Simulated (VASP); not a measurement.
GaAs (sol2): relaxation of the atoms with PBEsol

Crystal: GaAs (sol2).

```
CELL_PARAMETERS angstrom
-0.02221 2.81233 2.81233
2.81233 -0.02221 2.81233
2.81233 2.81233 -0.02221
ATOMIC_POSITIONS crystal
Ga 0.99940 0.99940 0.99940
As 0.25060 0.25060 0.25060
```

This cell differs from its parent crystal: strained cell.

```yaml
Program: VASP 6.6.1
Task: relaxation of the atoms
Functional: PBEsol
Potentials_or_basis: VASP PAW PBE potentials, release 64 (Ga_d, As)
Cutoff: 450 eV
k_mesh: 9 × 9 × 9
Occupations: gaussian, width 0.02 eV
Spin: no spin polarisation
Dipole_correction: no
Further_INCAR_settings: ALGO = Normal; EDIFF = 1e-07; IBRION = 2; EDIFFG = -0.002; NSW = 60
```

* Energy gained by relaxing: 0.0 meV/atom
* Ionic steps: 2
* Pressure after relaxing: 0.5 GPa
* Band gap on the k mesh: 0.42 eV, direct

Stress tensor (GPa, compression positive):
```
0.53 0.43 0.43
0.43 0.53 0.43
0.43 0.43 0.53
```

Final structure:
```cif
data_structure
_symmetry_space_group_name_H-M 'P 1'
_symmetry_Int_Tables_number 1
_cell_length_a 3.9773
_cell_length_b 3.9773
_cell_length_c 3.9773
_cell_angle_alpha 60.522
_cell_angle_beta 60.522
_cell_angle_gamma 60.522
_cell_volume 45.01
loop_
_atom_site_label
_atom_site_type_symbol
_atom_site_fract_x
_atom_site_fract_y
_atom_site_fract_z
_atom_site_occupancy
Ga1 Ga 0.99943 0.99943 0.99943 1
As1 As 0.25057 0.25057 0.25057 1
```

Levels at points of the mesh, in eV from the valence-band top:
| k point | band 5 | band 6 | band 7 | band 8 | band 9 | band 10 | band 11 | band 12 | band 13 |
| --- | --- | --- | --- | --- | --- | --- | --- | --- | --- |
| (0.00, 0.00, 0.00) | -14.76 | -12.84 | -0.09 | -0.09 | 0.00 | 0.42 | 3.59 | 3.59 | 3.72 |

Wall time 62 s on 1 thread of Intel Xeon 8259CL (shared host), peak memory 0.19 GiB.

Caveat: the cell differs from its parent crystal (strained cell); the PAW data sets were made with another functional, which shifts forces and pressure a little. A k mesh can miss the band edges.
